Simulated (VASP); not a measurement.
# Re (I4/mmm) in VASP: further runs

Runs on Re. Level: PBEsol. Tasks: single point.

Program: VASP 6.6.1. These are calculated values, not measurements. Logs are shortened: lines on timing, memory, paths and dates and some standing lists are left out, and cuts for length are marked.

## 1. The cell of the first run

The structure is tetragonal, space group I4/mmm (No. 139). The conventional cell has a = 2.835 Å, b = 2.835 Å, c = 3.832 Å, α = 90.00°, β = 90.00°, γ = 90.00°. Re (site symmetry 4/mmm) has 18 Re at 2.77 to 4.01 Å within 4.1 Å.

## 2. Single point, PBEsol (strain +0.015 along x and y, -0.030 along z)

INCAR reads:

```
SYSTEM = Re
ALGO = Normal ; EDIFF = 1E-6
ENCUT = 520 ; GGA = PS
ISIF = 2 ; ISMEAR = 0
LASPH = .TRUE. ; LCHARG = .FALSE.
LREAL = .FALSE. ; LWAVE = .FALSE.
NBANDS = 10 ; NELM = 80
PREC = Accurate ; SIGMA = 0.15
```

KPOINTS reads:

```
k-points
0
G
  20 20 20
  0 0 0
```

POSCAR reads:

```
Re
1.0
    0.0000000000      2.0046250000      1.9157500000
    2.0046250000      0.0000000000      1.9157500000
    2.0046250000      2.0046250000      0.0000000000
Re
1
Direct
    0.0000000000      0.0000000000      0.0000000000
```

Potentials or basis: VASP PAW PBE potentials, release 64 (Re).

On the command line:

```bash
cat potpaw_PBE.64/Re/POTCAR > POTCAR
mpirun -np 1 vasp_std > vasp.out
```

OUTCAR:

```text
SYSTEM = Re
   EDIFF = 1E-6
   ENCUT = 520
   GGA = PS
   ISIF = 2
   ISMEAR = 0
   LASPH = .TRUE.
   LREAL = .FALSE.
   NELM = 80
   PREC = Accurate

 ion  position               nearest neighbor table
   1  0.000  0.000  0.000-

  LATTYP: Found a body centered tetragonal cell.
 ALAT       =     2.8349678625
 C/A-ratio  =     1.3515144389

  Lattice vectors:

 A1 = (   0.0000000000,  -2.0046250000,  -1.9157500000)
 A2 = (   0.0000000000,   2.0046250000,  -1.9157500000)
 A3 = (   2.0046250000,   0.0000000000,   1.9157500000)

Analysis of symmetry for initial positions (statically):
=====================================================================
 Subroutine PRICEL returns:
 Original cell was already a primitive cell.

 Routine SETGRP: Setting up the symmetry group for a
 body centered tetragonal supercell.

 Subroutine GETGRP returns: Found 16 space group operations
 (whereof 16 operations were pure point group operations)
 out of a pool of 16 trial point group operations.

The static configuration has the point symmetry D_4h.

Analysis of symmetry for dynamics (positions and initial velocities):
=====================================================================
 Subroutine PRICEL returns:
 Original cell was already a primitive cell.

 Routine SETGRP: Setting up the symmetry group for a
 body centered tetragonal supercell.

 Subroutine GETGRP returns: Found 16 space group operations
 (whereof 16 operations were pure point group operations)
 out of a pool of 16 trial point group operations.

The dynamic configuration has the point symmetry D_4h.

 Subroutine INISYM returns: Found 16 space group operations
 (whereof 16 operations are pure point group operations),
 and found     1 'primitive' translations

----------------------------------------------------------------------------------------

                                     Primitive cell

  volume of cell :      15.3970

  direct lattice vectors                    reciprocal lattice vectors
     0.000000000  2.004625000  1.915750000    -0.249423209  0.249423209  0.260994389
     2.004625000  0.000000000  1.915750000     0.249423209 -0.249423209  0.260994389
     2.004625000  2.004625000  0.000000000     0.249423209  0.249423209 -0.260994389

  length of vectors
     2.772835995  2.772835995  2.834967862     0.438796018  0.438796018  0.438796018

  position of ions in fractional coordinates (direct lattice)
     0.000000000  0.000000000  0.000000000

  ion indices of the primitive-cell ions
   primitive index   ion index
                 1           1

----------------------------------------------------------------------------------------

 KPOINTS: k-points

Automatic generation of k-mesh.
 Grid dimensions read from file:
 generate k-points for:   20   20   20

 Generating k-lattice:

  Cartesian coordinates                     Fractional coordinates (reciprocal lattice)
    -0.012471160  0.012471160  0.013049719     0.050000000  0.000000000  0.000000000
     0.012471160 -0.012471160  0.013049719     0.000000000  0.050000000  0.000000000
     0.012471160  0.012471160 -0.013049719     0.000000000  0.000000000  0.050000000

  Length of vectors
     0.021939801  0.021939801  0.021939801

  Shift w.r.t. Gamma in fractional coordinates (k-lattice)
     0.000000000  0.000000000  0.000000000

 Subroutine IBZKPT returns following result:
 ===========================================

 Found    641 irreducible k-points:

 Following reciprocal coordinates:
            Coordinates               Weight
  0.000000  0.000000  0.000000      1.000000
  0.050000  0.000000  0.000000      8.000000
  0.100000  0.000000  0.000000      8.000000
  0.150000  0.000000  0.000000      8.000000
  0.200000  0.000000  0.000000      8.000000
  0.250000  0.000000  0.000000      8.000000
[... 16 lines left out ...]
 -0.400000  0.050000  0.000000      8.000000
 -0.350000  0.050000  0.000000      8.000000
 [... further k-points ...]
   k-points           NKPTS =    641   k-points in BZ     NKDIM =    641   number of bands    NBANDS=     10
   number of dos      NEDOS =    301   number of ions     NIONS =      1
   total plane-waves  NPLWV =  13824
   dimension x,y,z NGX =    24 NGY =   24 NGZ =   24
   dimension x,y,z NGXF=    48 NGYF=   48 NGZF=   48
   ions per type =               1
   NGX,Y,Z   is equivalent  to a cutoff of  14.39, 14.39, 14.07 a.u.
   NGXF,Y,Z  is equivalent  to a cutoff of  28.78, 28.78, 28.15 a.u.
 SYSTEM =  Re
   PREC   = accura    normal or accurate (medium, high low for compatibility)
   ISTART =      0    job   : 0-new  1-cont  2-samecut
   ICHARG =      2    charge: 1-file 2-atom 10-const
   ISPIN  =      1    spin polarized calculation?
   LNONCOLLINEAR =      F non collinear calculations
   LSORBIT =      F    spin-orbit coupling
   LASPH  =      T    aspherical Exc in radial PAW
   ENCUT  =  520.0 eV  38.22 Ry    6.18 a.u.   5.16  5.16  5.27*2*pi/ulx,y,z
   NELM   =     80;   NELMIN=  2; NELMDL= -5     # of ELM steps
   EDIFF  = 0.1E-05   stopping-criterion for ELM
   LREAL  =      F    real-space projection
   EDIFFG = 0.1E-04   stopping-criterion for IOM
   NSW    =      0    number of steps for IOM
   IBRION =     -1    ionic relax: 0-MD 1-quasi-New 2-CG
   NFREE  =      0    steps in history (QN), initial steepest desc. (CG)
   ISIF   =      2    stress and relaxation
   ISYM   =      2    0-nonsym 1-usesym 2-fastsym
   POTIM  = 0.5000    time-step for ionic-motion
   TEBEG  =    0.0;   TEEND  =   0.0 temperature during run
   PSTRESS=    0.0 pullay stress
   NELECT =       7.0000    total number of electrons
   NUPDOWN=      -1.0000    fix difference up-down
   EMIN   =  10.00;   EMAX   =-10.00  energy-range for DOS
   EFERMI =   0.00;   METHOD = LEGACY
   ISMEAR =     0;   SIGMA  =   0.15  broadening in eV -4-tet -1-fermi 0-gaus
   EFERMI_NEDOS =   21; number of points for ismear=-14 and -15
   IALGO  =     38    algorithm
   IMIX   =      4    mixing-type and parameters
     AMIX     =   0.40;   BMIX     =  1.00
     AMIX_MAG =   1.60;   BMIX_MAG =  1.00
  volume/ion in A,a.u.               =      15.40       103.90
  Fermi-wavevector in a.u.,A,eV,Ry     =   1.258817  2.378819 21.560055  1.584619
  Thomas-Fermi vector in A             =   2.392407
   LORBIT       =      0    0 simple, 1 ext, 2 COOP (PROOUT), +10 PAW based schemes
   GGA     = PS    functional components
   LHFCALC =     F    Hartree Fock is set to
   AEXX    =    0.0000 exact exchange contribution
   IVDW    =     0    specifies the selected vdW correction
   LEPSILON=     F    determine dielectric tensor
   LRPA    =     F    only Hartree local field effects (RPA)
 non-spin polarized calculation
 Gauss-broadening in eV      SIGMA  =   0.15
  energy-cutoff  :      520.00
  volume of cell :       15.40
 maximum number of plane-waves:       435
 NGX is ok and might be reduce to    24

 number of electron       7.0000000 magnetization

 Free energy of the ion-electron system (eV)
  ---------------------------------------------------
  ext. energy  EPLUGINS =         0.00000000
  ---------------------------------------------------
  free energy    TOTEN  =       -13.24236054 eV

  energy without entropy =      -13.23216892  energy(sigma->0) =      -13.23726473

 E-fermi :   7.4439     XC(G=0): -13.5731

 val. band max:        7.4361938685   @ k =  -0.3000   0.3000   0.1500
 cond. band min:       7.4548974354   @ k =  -0.4500   0.3000   0.2500
 fundamental gap:      0.0187035668
 Fermi energy:         7.4438879130

 k-point     1 :       0.0000    0.0000    0.0000
  band No.  band energies     occupation
      1      -2.4126      2.00000
      2       5.4437      2.00000
      3       5.4437      2.00000
      4       6.0512      2.00000
      5       8.1792      0.00000
      6       8.9880      0.00000
      7      21.3724      0.00000
      8      26.2204      0.00000
      9      26.2204      0.00000
     10      27.7486      0.00000

 k-point     2 :       0.0500    0.0000    0.0000
  band No.  band energies     occupation
      1      -2.3015      2.00000
      2       5.4145      2.00000
      3       5.4952      2.00000
      4       6.0564      2.00000
      5       8.1476      0.00000
      6       8.9375      0.00000
      7      21.5875      0.00000
      8      25.8871      0.00000
      9      26.4165      0.00000
     10      27.6403      0.00000

 k-point     3 :       0.1000    0.0000    0.0000
  band No.  band energies     occupation
      1      -1.9771      2.00000
      2       5.2901      2.00000
      3       5.6297      2.00000
      4       6.1212      2.00000
      5       8.0815      0.00000
      6       8.8108      0.00000
      7      22.1848      0.00000
      8      24.8889      0.00000
      9      26.9902      0.00000
     10      28.0175      0.00000

 k-point     4 :       0.1500    0.0000    0.0000
  band No.  band energies     occupation
      1      -1.4693      2.00000
      2       5.0767      2.00000
      3       5.7812      2.00000
      4       6.2615      2.00000
      5       8.0682      0.00000
      6       8.6806      0.00000
      7      22.8828      0.00000
      8      23.8726      0.00000
      9      27.9026      0.00000
     10      28.8980      0.00000

 k-point     5 :       0.2000    0.0000    0.0000
  band No.  band energies     occupation
      1      -0.8367      2.00000
      2       4.8778      2.00000
      3       5.8467      2.00000
      4       6.3838      2.00000
      5       8.2333      0.00000
      6       8.6633      0.00000
      7      22.2627      0.00000
      8      24.2537      0.00000
      9      29.0945      0.00000
     10      30.0860      0.00000

 k-point     6 :       0.2500    0.0000    0.0000
  band No.  band energies     occupation
      1      -0.1803      2.00000
      2       4.8300      2.00000
      3       5.7718      2.00000
      4       6.3855      2.00000
      5       8.6428      0.00000
      6       8.8653      0.00000
      7      21.2003      0.00000
      8      24.6373      0.00000
      9      30.4667      0.00000
     10      30.9624      0.00000
[... 183 lines left out ...]
 k-point    21 :       0.5000    0.0500    0.0000
  band No.  band energies     occupation
      1       0.9607      2.00000
      2       5.2034      2.00000
      3       5.6354      2.00000
      4       7.3229      1.74611
      5      11.0522      0.00000
      6      11.1978      0.00000
      7      16.7253      0.00000
      8      21.0567      0.00000
      9      26.6121      0.00000
     10      27.3772      0.00000

 k-point    22 :      -0.4500    0.0500    0.0000
  band No.  band energies     occupation
      1       0.9598      2.00000
      2       5.2074      2.00000
      3       5.6372      2.00000
      4       7.2540      1.92652
      5      10.9733      0.00000
      6      11.0962      0.00000
      7      16.8948      0.00000
      8      21.1111      0.00000
      9      27.0174      0.00000
     10      27.2419      0.00000

 k-point    23 :      -0.4000    0.0500    0.0000
  band No.  band energies     occupation
      1       0.9390      2.00000
      2       5.2852      2.00000
      3       5.7070      2.00000
      4       6.6652      2.00000
      5      10.4599      0.00000
      6      10.8592      0.00000
      7      17.7562      0.00000
      8      21.5385      0.00000
      9      27.6481      0.00000
     10      28.0273      0.00000

 k-point    24 :      -0.3500    0.0500    0.0000
  band No.  band energies     occupation
      1       0.8430      2.00000
      2       5.4294      2.00000
      3       5.6918      2.00000
      4       6.0233      2.00000
      5       9.7762      0.00000
      6      10.4411      0.00000
      7      18.9125      0.00000
      8      22.3831      0.00000
      9      28.4565      0.00000
     10      29.5283      0.00000

 [... further k-points ...]

------------------------ aborting loop because EDIFF is reached ----------------------------------------

  FORCE on cell =-STRESS in cart. coord.  units (eV):
  Direction    XX          YY          ZZ          XY          YZ          ZX
  --------------------------------------------------------------------------------------
  -------------------------------------------------------------------------------------
  Total       -2.1325717     -2.1325717     -1.0674247      0.0000000      0.0000000     -0.0000000
  in kB     -221.9111376   -221.9111376   -111.0740770      0.0000000      0.0000000     -0.0000000
  external PRESSURE =    -184.9654507 kB  Pullay stress =       0.0000000 kB

 VOLUME and BASIS-vectors are now :
 -----------------------------------------------------------------------------
  energy-cutoff  :      520.00
  volume of cell :       15.40
      direct lattice vectors                 reciprocal lattice vectors
     0.000000000  2.004625000  1.915750000    -0.249423209  0.249423209  0.260994389
     2.004625000  0.000000000  1.915750000     0.249423209 -0.249423209  0.260994389
     2.004625000  2.004625000  0.000000000     0.249423209  0.249423209 -0.260994389

 POSITION                                       TOTAL-FORCE (eV/Angst)
 -----------------------------------------------------------------------------------
      0.00000      0.00000      0.00000         0.000000      0.000000      0.000000
 -----------------------------------------------------------------------------------
    total drift:                                0.000000     -0.000000     -0.000000

  FREE ENERGIE OF THE ION-ELECTRON SYSTEM (eV)
  ---------------------------------------------------
  free  energy   TOTEN  =       -13.2423605387 eV

  energy  without entropy=      -13.2321689156  energy(sigma->0) =      -13.23726473
```

Run time: 2.2 min. Hardware: 1 thread of Oxide Virtual Turin-like, shared host; peak memory 0.2 GiB.

Results:

```
Free energy            : -13.2424 eV
Pressure               : -18.5 GPa
Band gap on the k mesh : zero (an odd number of electrons rules out a gap without spin polarisation)
```

Caveat: the cell differs from its parent crystal (strain +0.015 along x and y, -0.030 along z); the stress differs along the axes, from -22 to -11 GPa; the PAW data sets were made with another functional, which shifts forces and pressure a little; spin-orbit coupling is left out, which moves the levels of the heavy elements.

## 3. Single point, PBEsol (strain +0.030 along x and y, -0.030 along z)

INCAR reads:

```
SYSTEM = Re
PREC = Accurate
ENCUT = 520
EDIFF = 1E-7
ISMEAR = 0
SIGMA = 0.15
LREAL = .FALSE.
LASPH = .TRUE.
NELM = 100
ALGO = Normal
ISIF = 2
LWAVE = .FALSE.
LCHARG = .TRUE.
GGA = PS
LELF = .TRUE.
LVHAR = .TRUE.
NBANDS = 10
```

KPOINTS reads:

```
Automatic mesh
0
G
  20 20 20
  0 0 0
```

POSCAR reads:

```
Re
1.0
    0.0000000000      2.0342500000      1.9157500000
    2.0342500000      0.0000000000      1.9157500000
    2.0342500000      2.0342500000      0.0000000000
Re
1
Direct
    0.0000000000      0.0000000000      0.0000000000
```

Potentials or basis: VASP PAW PBE potentials, release 64 (Re).

On the command line:

```bash
cat potpaw_PBE.64/Re/POTCAR > POTCAR
mpirun -np 1 vasp_std > vasp.out
```

Wall time 2.8 min (1 thread of Oxide Virtual Turin-like, shared host); peak memory 0.2 GiB.

It converged, with:

- Free energy: -13.1661 eV
- Pressure: -26.8 GPa
- Band gap on the k mesh: zero (an odd number of electrons rules out a gap without spin polarisation)

Stress tensor (GPa, compression positive):
```
-31.08   0.00   0.00
  0.00 -31.08   0.00
  0.00   0.00 -18.24
```

Levels at points of the mesh, in eV from the Fermi level:
| k point | band 2 | band 3 | band 4 | band 5 | band 6 | band 7 |
| --- | --- | --- | --- | --- | --- | --- |
| (0.00, 0.00, 0.00) | -1.97 | -1.97 | -1.20 | 0.56 | 1.57 | 13.92 |
| (0.50, 0.00, 0.00) | -2.34 | -1.48 | 0.11 | 3.12 | 3.64 | 8.92 |
| (0.50, 0.50, 0.00) | -5.47 | 3.30 | 3.32 | 4.07 | 4.07 | 11.00 |
| (0.50, 0.00, 0.50) | -5.33 | 2.10 | 3.27 | 3.63 | 4.39 | 11.23 |

Caveat: the cell differs from its parent crystal (strain +0.030 along x and y, -0.030 along z); the stress differs along the axes, from -31 to -18 GPa; the PAW data sets were made with another functional, which shifts forces and pressure a little; spin-orbit coupling is left out, which moves the levels of the heavy elements.

[end of part 1 of 2]
